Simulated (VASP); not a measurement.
# Na (Im-3m) in VASP: single point with PBE

Aim: the single point of Na with PBE.

Everything below comes from runs of VASP 6.6.1. Logs are shortened: lines on timing, memory, paths and dates and some standing lists are left out, and cuts for length are marked.

## Step 1: The cell of the first run

The structure is cubic, space group Im-3m (No. 229). Conventional cell: a = 4.195 Å, b = 4.195 Å, c = 4.195 Å, α = 90.00°, β = 90.00°, γ = 90.00°. Na (site symmetry m-3m) has 14 Na at 3.63 to 4.19 Å within 4.8 Å.

## Step 2: Single point, PBE

The input, POSCAR:

```
Na
1.0
   -2.0974364227      2.0974364227      2.0974364227
    2.0974364227     -2.0974364227      2.0974364227
    2.0974364227      2.0974364227     -2.0974364227
Na
1
Direct
    0.0000000000      0.0000000000      0.0000000000
```

The input, INCAR.step1:

```
ALGO = Normal
EDIFF = 1E-6
ENCUT = 520
GGA = PE
ISIF = 2
ISMEAR = -1
LASPH = T
LCHARG = T
LREAL = F
LWAVE = F
NBANDS = 10
NELM = 60
PREC = Accurate
SIGMA = 0.08
```

The input, KPOINTS.step1:

```
k-points
0
Gamma
  13 13 13
```

The input, INCAR.step2:

```
ALGO = Normal
EDIFF = 1E-6
ENCUT = 520
GGA = PE
ICHARG = 11
ISIF = 2
ISMEAR = -5
LASPH = T
LCHARG = F
LORBIT = 11
LREAL = F
LWAVE = F
NEDOS = 2001
NELM = 60
PREC = Accurate
SIGMA = 0.08
```

The input, KPOINTS.step2:

```
k-points
0
Gamma
  20 20 20
```

Potentials or basis: VASP PAW PBE potentials, release 64 (Na_pv).

Started as:

```sh
$ cat potpaw_PBE.64/Na_pv/POTCAR > POTCAR
$ cp INCAR.step1 INCAR
$ cp KPOINTS.step1 KPOINTS
$ mpirun -np 1 vasp_std > vasp.out
$ cp INCAR.step2 INCAR
$ cp KPOINTS.step2 KPOINTS
$ mpirun -np 1 vasp_std > vasp.out
```

OUTCAR:

```text
EDIFF = 1E-6
   ENCUT = 520
   GGA = PE
   ICHARG = 11
   ISIF = 2
   ISMEAR = -5
   LASPH = T
   LORBIT = 11
   LREAL = F
   NELM = 60
   PREC = Accurate

 ion  position               nearest neighbor table
   1  0.000  0.000  0.000-

  LATTYP: Found a body centered cubic cell.
 ALAT       =     4.1948728454

  Lattice vectors:

 A1 = (  -2.0974364227,   2.0974364227,   2.0974364227)
 A2 = (   2.0974364227,  -2.0974364227,   2.0974364227)
 A3 = (   2.0974364227,   2.0974364227,  -2.0974364227)

Analysis of symmetry for initial positions (statically):
=====================================================================
 Subroutine PRICEL returns:
 Original cell was already a primitive cell.

 Routine SETGRP: Setting up the symmetry group for a
 body centered cubic supercell.

 Subroutine GETGRP returns: Found 48 space group operations
 (whereof 48 operations were pure point group operations)
 out of a pool of 48 trial point group operations.

The static configuration has the point symmetry O_h .

Analysis of symmetry for dynamics (positions and initial velocities):
=====================================================================
 Subroutine PRICEL returns:
 Original cell was already a primitive cell.

 Routine SETGRP: Setting up the symmetry group for a
 body centered cubic supercell.

 Subroutine GETGRP returns: Found 48 space group operations
 (whereof 48 operations were pure point group operations)
 out of a pool of 48 trial point group operations.

The dynamic configuration has the point symmetry O_h .

 Subroutine INISYM returns: Found 48 space group operations
 (whereof 48 operations are pure point group operations),
 and found     1 'primitive' translations

----------------------------------------------------------------------------------------

                                     Primitive cell

  volume of cell :      36.9085

  direct lattice vectors                    reciprocal lattice vectors
    -2.097436423  2.097436423  2.097436423     0.000000000  0.238386248  0.238386248
     2.097436423 -2.097436423  2.097436423     0.238386248  0.000000000  0.238386248
     2.097436423  2.097436423 -2.097436423     0.238386248  0.238386248  0.000000000

  length of vectors
     3.632866450  3.632866450  3.632866450     0.337129066  0.337129066  0.337129066

  position of ions in fractional coordinates (direct lattice)
     0.000000000  0.000000000  0.000000000

  ion indices of the primitive-cell ions
   primitive index   ion index
                 1           1

----------------------------------------------------------------------------------------

 KPOINTS: k-points

Automatic generation of k-mesh.
 Grid dimensions read from file:
 generate k-points for:   20   20   20

 Generating k-lattice:

  Cartesian coordinates                     Fractional coordinates (reciprocal lattice)
     0.000000000  0.011919312  0.011919312     0.050000000  0.000000000  0.000000000
     0.011919312  0.000000000  0.011919312     0.000000000  0.050000000  0.000000000
     0.011919312  0.011919312  0.000000000     0.000000000  0.000000000  0.050000000

  Length of vectors
     0.016856453  0.016856453  0.016856453

  Shift w.r.t. Gamma in fractional coordinates (k-lattice)
     0.000000000  0.000000000  0.000000000

 TETIRR: Found   9408 inequivalent tetrahedra from    48000

 Subroutine IBZKPT returns following result:
 ===========================================

 Found    256 irreducible k-points:

 Following reciprocal coordinates:
            Coordinates               Weight
  0.000000  0.000000  0.000000      1.000000
  0.050000  0.000000  0.000000     12.000000
  0.100000  0.000000  0.000000     12.000000
  0.150000  0.000000  0.000000     12.000000
  0.200000  0.000000  0.000000     12.000000
  0.250000  0.000000  0.000000     12.000000
[... 16 lines left out ...]
  0.200000  0.100000 -0.000000     48.000000
  0.250000  0.100000  0.000000     48.000000
 [... further k-points ...]
   k-points           NKPTS =    256   k-points in BZ     NKDIM =    256   number of bands    NBANDS=      7
   number of dos      NEDOS =   2001   number of ions     NIONS =      1
   total plane-waves  NPLWV =  21952
   dimension x,y,z NGX =    28 NGY =   28 NGZ =   28
   dimension x,y,z NGXF=    56 NGYF=   56 NGZF=   56
   ions per type =               1
   NGX,Y,Z   is equivalent  to a cutoff of  12.81, 12.81, 12.81 a.u.
   NGXF,Y,Z  is equivalent  to a cutoff of  25.63, 25.63, 25.63 a.u.
 SYSTEM =  unknown system
   PREC   = accura    normal or accurate (medium, high low for compatibility)
   ISTART =      0    job   : 0-new  1-cont  2-samecut
   ICHARG =     11    charge: 1-file 2-atom 10-const
   ISPIN  =      1    spin polarized calculation?
   LNONCOLLINEAR =      F non collinear calculations
   LSORBIT =      F    spin-orbit coupling
   LASPH  =      T    aspherical Exc in radial PAW
   ENCUT  =  520.0 eV  38.22 Ry    6.18 a.u.   6.75  6.75  6.75*2*pi/ulx,y,z
   NELM   =     60;   NELMIN=  2; NELMDL=  0     # of ELM steps
   EDIFF  = 0.1E-05   stopping-criterion for ELM
   LREAL  =      F    real-space projection
   EDIFFG = 0.1E-04   stopping-criterion for IOM
   NSW    =      0    number of steps for IOM
   IBRION =     -1    ionic relax: 0-MD 1-quasi-New 2-CG
   NFREE  =      0    steps in history (QN), initial steepest desc. (CG)
   ISIF   =      2    stress and relaxation
   ISYM   =      2    0-nonsym 1-usesym 2-fastsym
   POTIM  = 0.5000    time-step for ionic-motion
   TEBEG  =    0.0;   TEEND  =   0.0 temperature during run
   PSTRESS=    0.0 pullay stress
   NELECT =       7.0000    total number of electrons
   NUPDOWN=      -1.0000    fix difference up-down
   EMIN   =  10.00;   EMAX   =-10.00  energy-range for DOS
   EFERMI =   0.00;   METHOD = LEGACY
   ISMEAR =    -5;   SIGMA  =   0.08  broadening in eV -4-tet -1-fermi 0-gaus
   EFERMI_NEDOS =   21; number of points for ismear=-14 and -15
   IALGO  =     38    algorithm
   IMIX   =      4    mixing-type and parameters
     AMIX     =   0.40;   BMIX     =  1.00
     AMIX_MAG =   1.60;   BMIX_MAG =  1.00
  volume/ion in A,a.u.               =      36.91       249.07
  Fermi-wavevector in a.u.,A,eV,Ry     =   0.940586  1.777451 12.037113  0.884703
  Thomas-Fermi vector in A             =   2.068013
   LORBIT       =     11    0 simple, 1 ext, 2 COOP (PROOUT), +10 PAW based schemes
   GGA     = PE    functional components
   LHFCALC =     F    Hartree Fock is set to
   AEXX    =    0.0000 exact exchange contribution
   IVDW    =     0    specifies the selected vdW correction
   LEPSILON=     F    determine dielectric tensor
   LRPA    =     F    only Hartree local field effects (RPA)
 non-spin polarized calculation
 Fermi weights with tetrahedron method with Bloechl corrections
  energy-cutoff  :      520.00
  volume of cell :       36.91
 maximum number of plane-waves:      1008

 number of electron       7.0000004 magnetization

 Free energy of the ion-electron system (eV)
  ---------------------------------------------------
  ext. energy  EPLUGINS =         0.00000000
  ---------------------------------------------------
  free energy    TOTEN  =        -1.31101696 eV

  energy without entropy =       -1.31101696  energy(sigma->0) =       -1.31101696

 E-fermi :   0.3652     XC(G=0):  -6.5137

 val. band max:        0.3491773110   @ k =   0.3500   0.1000   0.0500
 cond. band min:       0.3531920598   @ k =  -0.3500   0.4000   0.2000
 fundamental gap:      0.0040147488
 Fermi energy:         0.3651553489

 k-point     1 :       0.0000    0.0000    0.0000
  band No.  band energies     occupation
      1     -24.5566      2.00000
      2     -24.5566      2.00000
      3     -24.5566      2.00000
      4      -2.9457      2.00000
      5      12.1028      0.00000
      6      12.1028      0.00000
      7      12.1028      0.00000

 k-point     2 :       0.0500    0.0000    0.0000
  band No.  band energies     occupation
      1     -24.5575      2.00000
      2     -24.5569      2.00000
      3     -24.5566      2.00000
      4      -2.9015      2.00000
      5      11.4398      0.00000
      6      11.7693      0.00000
      7      11.9122      0.00000

 k-point     3 :       0.1000    0.0000    0.0000
  band No.  band energies     occupation
      1     -24.5601      2.00000
      2     -24.5578      2.00000
      3     -24.5566      2.00000
      4      -2.7690      2.00000
      5      10.1603      0.00000
      6      11.1767      0.00000
      7      11.5120      0.00000

 k-point     4 :       0.1500    0.0000    0.0000
  band No.  band energies     occupation
      1     -24.5642      2.00000
      2     -24.5592      2.00000
      3     -24.5566      2.00000
      4      -2.5490      2.00000
      5       8.8483      0.00000
      6      10.5896      0.00000
      7      11.0806      0.00000

 k-point     5 :       0.2000    0.0000    0.0000
  band No.  band energies     occupation
      1     -24.5692      2.00000
      2     -24.5609      2.00000
      3     -24.5566      2.00000
      4      -2.2426      2.00000
      5       7.5805      0.00000
      6      10.0622      0.00000
      7      10.6806      0.00000
[... 161 lines left out ...]
 k-point    22 :       0.1500    0.1000    0.0000
  band No.  band energies     occupation
      1     -24.5710      2.00000
      2     -24.5607      2.00000
      3     -24.5577      2.00000
      4      -2.1118      2.00000
      5       7.6182      0.00000
      6       8.5736      0.00000
      7      10.3138      0.00000

 k-point    23 :       0.2000    0.1000   -0.0000
  band No.  band energies     occupation
      1     -24.5759      2.00000
      2     -24.5627      2.00000
      3     -24.5578      2.00000
      4      -1.7214      2.00000
      5       6.4531      0.00000
      6       8.1097      0.00000
      7       9.9251      0.00000

 k-point    24 :       0.2500    0.1000    0.0000
  band No.  band energies     occupation
      1     -24.5808      2.00000
      2     -24.5649      2.00000
      3     -24.5579      2.00000
      4      -1.2483      2.00000
      5       5.3285      0.00000
      6       7.7420      0.00000
      7       9.5991      0.00000

 [... further k-points ...]

------------------------ aborting loop because EDIFF is reached ----------------------------------------

  FORCE on cell =-STRESS in cart. coord.  units (eV):
  Direction    XX          YY          ZZ          XY          YZ          ZX
  --------------------------------------------------------------------------------------
  -------------------------------------------------------------------------------------
  Total        0.0017671      0.0017671      0.0017671      0.0000000     -0.0000000      0.0000000
  in kB        0.0767070      0.0767070      0.0767070      0.0000000     -0.0000000      0.0000000
  external PRESSURE =       0.0767070 kB  Pullay stress =       0.0000000 kB

 VOLUME and BASIS-vectors are now :
 -----------------------------------------------------------------------------
  energy-cutoff  :      520.00
  volume of cell :       36.91
      direct lattice vectors                 reciprocal lattice vectors
    -2.097436423  2.097436423  2.097436423     0.000000000  0.238386248  0.238386248
     2.097436423 -2.097436423  2.097436423     0.238386248  0.000000000  0.238386248
     2.097436423  2.097436423 -2.097436423     0.238386248  0.238386248  0.000000000

 POSITION                                       TOTAL-FORCE (eV/Angst)
 -----------------------------------------------------------------------------------
      0.00000      0.00000      0.00000         0.000000     -0.000000      0.000000
 -----------------------------------------------------------------------------------
    total drift:                                0.000000     -0.000000     -0.000000

  FREE ENERGIE OF THE ION-ELECTRON SYSTEM (eV)
  ---------------------------------------------------
  free  energy   TOTEN  =        -1.3110169584 eV

  energy  without entropy=       -1.3110169584  energy(sigma->0) =       -1.31101696

 total charge

# of ion       s       p       d       tot
------------------------------------------
    1        0.099   5.964   0.000   6.062
```

Wall time 67 s (1 thread of Intel Xeon Platinum 8259CL at 2.50GHz (Skylake/Cascade Lake), shared host); peak memory 0.18 GiB.

What came out:

- Valence electrons inside the program's atomic spheres: Na 6.06

Levels at points of the mesh, in eV from the Fermi level:
```
           k point  band 1  band 2  band 3  band 4  band 5  band 6  band 7
(0.00, 0.00, 0.00)  -24.92  -24.92  -24.92   -3.31   11.74   11.74   11.74
(0.50, 0.00, 0.00)  -24.96  -24.93  -24.92    0.74    1.20    8.20    9.16
(0.50, 0.50, 0.50)  -24.95  -24.95  -24.95    4.50    4.50    4.89    4.89
```

Caveat: tetrahedron occupations give inexact forces and stress in metals.
